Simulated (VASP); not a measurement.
# Zn (P6/mmm) in VASP: notebook

Runs on Zn. Level: PBEsol. Tasks: single point.

Everything below comes from runs of VASP 6.6.1. Logs are shortened: lines on timing, memory, paths and dates and some standing lists are left out, and cuts for length are marked.

### 1 The cell of the first run

It takes space group P6/mmm (No. 191, hexagonal). The conventional cell has a = 4.352 Å, b = 4.352 Å, c = 2.654 Å, α = 90.00°, β = 90.00°, γ = 120.00°. Within 3.5 Å of Zn (site symmetry 6/mmm) lie 14 Zn at 2.65 to 2.84 Å. Zn (site symmetry -6m2) has 11 Zn at 2.51 to 2.84 Å within 3.3 Å.

This isn't the form of Zn at room conditions, which is hcp.

### 2 Single point, PBEsol

Contents of INCAR:

```
SYSTEM = Zn
PREC = Accurate
ENCUT = 520
EDIFF = 1E-7
ISMEAR = -1
SIGMA = 0.1
LREAL = .FALSE.
LASPH = .TRUE.
NELM = 80
ALGO = Normal
ISIF = 2
LWAVE = .FALSE.
LCHARG = .FALSE.
GGA = PS
NBANDS = 25
```

Contents of KPOINTS:

```
Automatic mesh
0
G
  8 8 12
  0 0 0
```

Contents of POSCAR:

```
Zn
1.0
    4.3517592339      0.0000000000      0.0000000000
   -2.1758796170      3.7687340477      0.0000000000
    0.0000000000      0.0000000000      2.6542660702
Zn
3
Direct
    1.0000000000      0.0000000000      1.0000000000
    0.3333333333      0.6666666667      0.5000000000
    0.6666666667      0.3333333333      0.5000000000
```

Potentials or basis: VASP PAW PBE potentials, release 64 (Zn).

Command:

```bash
cat potpaw_PBE.64/Zn/POTCAR > POTCAR
mpirun -np 1 vasp_std > vasp.out
```

OUTCAR:

```text
SYSTEM = Zn
   PREC = Accurate
   ENCUT = 520
   EDIFF = 1E-7
   ISMEAR = -1
   LREAL = .FALSE.
   LASPH = .TRUE.
   NELM = 80
   ISIF = 2
   GGA = PS

 ion  position               nearest neighbor table
   1  0.000  0.000  0.000-   2 2.84   3 2.84   2 2.84   3 2.84   3 2.84   3 2.84   2 2.84   2 2.84
                             3 2.84   3 2.84   2 2.84   2 2.84
   2  0.333  0.667  0.500-   3 2.51   3 2.51   3 2.51   1 2.84   1 2.84   1 2.84   1 2.84   1 2.84
                             1 2.84
   3  0.667  0.333  0.500-   2 2.51   2 2.51   2 2.51   1 2.84   1 2.84   1 2.84   1 2.84   1 2.84
                             1 2.84

  LATTYP: Found a hexagonal cell.
 ALAT       =     4.3517592339
 C/A-ratio  =     0.6099294395

  Lattice vectors:

 A1 = (   4.3517592339,   0.0000000000,   0.0000000000)
 A2 = (  -2.1758796170,   3.7687340477,   0.0000000000)
 A3 = (   0.0000000000,   0.0000000000,   2.6542660702)

Analysis of symmetry for initial positions (statically):
=====================================================================
 Subroutine PRICEL returns:
 Original cell was already a primitive cell.

 Routine SETGRP: Setting up the symmetry group for a
 hexagonal supercell.

 Subroutine GETGRP returns: Found 24 space group operations
 (whereof 24 operations were pure point group operations)
 out of a pool of 24 trial point group operations.

The static configuration has the point symmetry D_6h.

Analysis of symmetry for dynamics (positions and initial velocities):
=====================================================================
 Subroutine PRICEL returns:
 Original cell was already a primitive cell.

 Routine SETGRP: Setting up the symmetry group for a
 hexagonal supercell.

 Subroutine GETGRP returns: Found 24 space group operations
 (whereof 24 operations were pure point group operations)
 out of a pool of 24 trial point group operations.

The dynamic configuration has the point symmetry D_6h.

 Subroutine INISYM returns: Found 24 space group operations
 (whereof 24 operations are pure point group operations),
 and found     1 'primitive' translations

----------------------------------------------------------------------------------------

                                     Primitive cell

  volume of cell :      43.5316

  direct lattice vectors                    reciprocal lattice vectors
     4.351759234  0.000000000  0.000000000     0.229792125  0.132670545  0.000000000
    -2.175879617  3.768734048  0.000000000     0.000000000  0.265341090  0.000000000
     0.000000000  0.000000000  2.654266070     0.000000000  0.000000000  0.376751981

  length of vectors
     4.351759234  4.351759234  2.654266070     0.265341090  0.265341090  0.376751981

  position of ions in fractional coordinates (direct lattice)
     0.000000000  0.000000000  0.000000000
     0.333333333  0.666666667  0.500000000
     0.666666667  0.333333333  0.500000000

  ion indices of the primitive-cell ions
   primitive index   ion index
                 1           1
                 2           2
                 3           3

----------------------------------------------------------------------------------------

 KPOINTS: Automatic mesh

Automatic generation of k-mesh.
 Grid dimensions read from file:
 generate k-points for:    8    8   12

 Generating k-lattice:

  Cartesian coordinates                     Fractional coordinates (reciprocal lattice)
     0.028724016  0.016583818  0.000000000     0.125000000  0.000000000  0.000000000
     0.000000000  0.033167636  0.000000000     0.000000000  0.125000000  0.000000000
     0.000000000  0.000000000  0.031395998     0.000000000  0.000000000  0.083333333

  Length of vectors
     0.033167636  0.033167636  0.031395998

  Shift w.r.t. Gamma in fractional coordinates (k-lattice)
     0.000000000  0.000000000  0.000000000

 Subroutine IBZKPT returns following result:
 ===========================================

 Found     70 irreducible k-points:

 Following reciprocal coordinates:
            Coordinates               Weight
  0.000000  0.000000  0.000000      1.000000
  0.125000  0.000000  0.000000      6.000000
  0.250000  0.000000  0.000000      6.000000
  0.375000 -0.000000  0.000000      6.000000
  0.500000  0.000000  0.000000      3.000000
  0.125000  0.125000  0.000000      6.000000
[... 16 lines left out ...]
  0.250000  0.000000  0.166667     12.000000
  0.375000 -0.000000  0.166667     12.000000
 [... further k-points ...]
   k-points           NKPTS =     70   k-points in BZ     NKDIM =     70   number of bands    NBANDS=     25
   number of dos      NEDOS =    301   number of ions     NIONS =      3
   total plane-waves  NPLWV =  20480
   dimension x,y,z NGX =    32 NGY =   32 NGZ =   20
   dimension x,y,z NGXF=    64 NGYF=   64 NGZF=   40
   ions per type =               3
   NGX,Y,Z   is equivalent  to a cutoff of  12.22, 12.22, 12.53 a.u.
   NGXF,Y,Z  is equivalent  to a cutoff of  24.45, 24.45, 25.05 a.u.
 SYSTEM =  Zn
   PREC   = accura    normal or accurate (medium, high low for compatibility)
   ISTART =      0    job   : 0-new  1-cont  2-samecut
   ICHARG =      2    charge: 1-file 2-atom 10-const
   ISPIN  =      1    spin polarized calculation?
   LNONCOLLINEAR =      F non collinear calculations
   LSORBIT =      F    spin-orbit coupling
   LASPH  =      T    aspherical Exc in radial PAW
   ENCUT  =  520.0 eV  38.22 Ry    6.18 a.u.   8.09  8.09  4.94*2*pi/ulx,y,z
   NELM   =     80;   NELMIN=  2; NELMDL= -5     # of ELM steps
   EDIFF  = 0.1E-06   stopping-criterion for ELM
   LREAL  =      F    real-space projection
   EDIFFG = 0.1E-05   stopping-criterion for IOM
   NSW    =      0    number of steps for IOM
   IBRION =     -1    ionic relax: 0-MD 1-quasi-New 2-CG
   NFREE  =      0    steps in history (QN), initial steepest desc. (CG)
   ISIF   =      2    stress and relaxation
   ISYM   =      2    0-nonsym 1-usesym 2-fastsym
   POTIM  = 0.5000    time-step for ionic-motion
   TEBEG  =    0.0;   TEEND  =   0.0 temperature during run
   PSTRESS=    0.0 pullay stress
   NELECT =      36.0000    total number of electrons
   NUPDOWN=      -1.0000    fix difference up-down
   EMIN   =  10.00;   EMAX   =-10.00  energy-range for DOS
   EFERMI =   0.00;   METHOD = LEGACY
   ISMEAR =    -1;   SIGMA  =   0.10  broadening in eV -4-tet -1-fermi 0-gaus
   EFERMI_NEDOS =   21; number of points for ismear=-14 and -15
   IALGO  =     38    algorithm
   IMIX   =      4    mixing-type and parameters
     AMIX     =   0.40;   BMIX     =  1.00
     AMIX_MAG =   1.60;   BMIX_MAG =  1.00
  volume/ion in A,a.u.               =      14.51        97.92
  Fermi-wavevector in a.u.,A,eV,Ry     =   1.536647  2.903841 32.127212  2.361283
  Thomas-Fermi vector in A             =   2.643266
   LORBIT       =      0    0 simple, 1 ext, 2 COOP (PROOUT), +10 PAW based schemes
   GGA     = PS    functional components
   LHFCALC =     F    Hartree Fock is set to
   AEXX    =    0.0000 exact exchange contribution
   IVDW    =     0    specifies the selected vdW correction
   LEPSILON=     F    determine dielectric tensor
   LRPA    =     F    only Hartree local field effects (RPA)
 non-spin polarized calculation
  energy-cutoff  :      520.00
  volume of cell :       43.53
 maximum number of plane-waves:      1189
   NGX = 17   NGY = 17   NGZ =  9

 number of electron      36.0000028 magnetization

 Free energy of the ion-electron system (eV)
  ---------------------------------------------------
  ext. energy  EPLUGINS =         0.00000000
  ---------------------------------------------------
  free energy    TOTEN  =        -4.45476832 eV

  energy without entropy =       -4.42668724  energy(sigma->0) =       -4.44072778

 E-fermi :   3.4181     XC(G=0): -11.9556

 val. band max:        3.3543197008   @ k =   0.5000   0.0000   0.2500
 cond. band min:       3.4235386248   @ k =   0.3750  -0.0000   0.5000
 fundamental gap:      0.0692189239
 Fermi energy:         3.4180516527

 k-point     1 :       0.0000    0.0000    0.0000
  band No.  band energies     occupation
      1      -7.5056      2.00000
      2      -5.2082      2.00000
      3      -4.6654      2.00000
      4      -4.6085      2.00000
      5      -4.6085      2.00000
      6      -4.5847      2.00000
[... 17 lines left out ...]
     24      17.4682      0.00000
     25      23.4105      0.00000

 k-point     2 :       0.1250    0.0000    0.0000
  band No.  band energies     occupation
      1      -7.3340      2.00000
      2      -5.1868      2.00000
      3      -4.7988      2.00000
      4      -4.7160      2.00000
      5      -4.6942      2.00000
      6      -4.6024      2.00000
[... 17 lines left out ...]
     24      17.5607      0.00000
     25      21.3098      0.00000

 k-point     3 :       0.2500    0.0000    0.0000
  band No.  band energies     occupation
      1      -6.8323      2.00000
      2      -5.1539      2.00000
      3      -5.0028      2.00000
      4      -4.7875      2.00000
      5      -4.7683      2.00000
      6      -4.6440      2.00000
[... 17 lines left out ...]
     24      17.6566      0.00000
     25      18.1968      0.00000

 k-point     4 :       0.3750   -0.0000    0.0000
  band No.  band energies     occupation
      1      -6.0657      2.00000
      2      -5.2540      2.00000
      3      -5.0024      2.00000
      4      -4.8623      2.00000
      5      -4.8068      2.00000
      6      -4.7230      2.00000
[... 17 lines left out ...]
     24      15.0751      0.00000
     25      15.1924      0.00000
[... 477 lines left out ...]
 k-point    22 :       0.1250    0.0000    0.1667
  band No.  band energies     occupation
      1      -6.7493      2.00000
      2      -4.9830      2.00000
      3      -4.8374      2.00000
      4      -4.7901      2.00000
      5      -4.6329      2.00000
      6      -4.5744      2.00000
[... 17 lines left out ...]
     24      16.8607      0.00000
     25      18.0992      0.00000

 k-point    23 :       0.2500    0.0000    0.1667
  band No.  band energies     occupation
      1      -6.2780      2.00000
      2      -4.9945      2.00000
      3      -4.9162      2.00000
      4      -4.8251      2.00000
      5      -4.6506      2.00000
      6      -4.5324      2.00000
[... 17 lines left out ...]
     24      14.8368      0.00000
     25      17.1439      0.00000

 k-point    24 :       0.3750   -0.0000    0.1667
  band No.  band energies     occupation
      1      -5.5972      2.00000
      2      -5.1184      2.00000
      3      -4.8377      2.00000
      4      -4.8254      2.00000
      5      -4.7033      2.00000
      6      -4.5856      2.00000
[... 17 lines left out ...]
     24      14.4674      0.00000
     25      15.4197      0.00000

 [... further k-points ...]

------------------------ aborting loop because EDIFF is reached ----------------------------------------

  FORCE on cell =-STRESS in cart. coord.  units (eV):
  Direction    XX          YY          ZZ          XY          YZ          ZX
  --------------------------------------------------------------------------------------
  -------------------------------------------------------------------------------------
  Total        0.1124912      0.1124912      0.0969527     -0.0000000      0.0000000      0.0000000
  in kB        4.1402277      4.1402277      3.5683344     -0.0000000      0.0000000      0.0000000
  external PRESSURE =       3.9495966 kB  Pullay stress =       0.0000000 kB

 VOLUME and BASIS-vectors are now :
 -----------------------------------------------------------------------------
  energy-cutoff  :      520.00
  volume of cell :       43.53
      direct lattice vectors                 reciprocal lattice vectors
     4.351759234  0.000000000  0.000000000     0.229792125  0.132670545  0.000000000
    -2.175879617  3.768734048  0.000000000     0.000000000  0.265341090  0.000000000
     0.000000000  0.000000000  2.654266070     0.000000000  0.000000000  0.376751981

 POSITION                                       TOTAL-FORCE (eV/Angst)
 -----------------------------------------------------------------------------------
      0.00000      0.00000      0.00000        -0.000000      0.000000      0.000000
     -0.00000      2.51249      1.32713        -0.000000      0.000000      0.000000
      2.17588      1.25624      1.32713         0.000000     -0.000000     -0.000000
 -----------------------------------------------------------------------------------
    total drift:                               -0.000000      0.000000     -0.000000

  FREE ENERGIE OF THE ION-ELECTRON SYSTEM (eV)
  ---------------------------------------------------
  free  energy   TOTEN  =        -4.4547683165 eV

  energy  without entropy=       -4.4266872389  energy(sigma->0) =       -4.44072778
```

It took 30 s on 1 thread of Intel Xeon 8481C, shared host; peak memory 0.19 GiB.

Results:

```
Free energy            : -4.4548 eV
Pressure               : 0.4 GPa
Band gap on the k mesh : zero (bands 18 and 19 overlap by 5.35 eV)
```

Caveat: the PAW data sets were made with another functional, which shifts forces and pressure a little.

(Part 1 of 2 ends here.)

The gap in the log of VASP goes by the Fermi energy; the results here count the filled bands.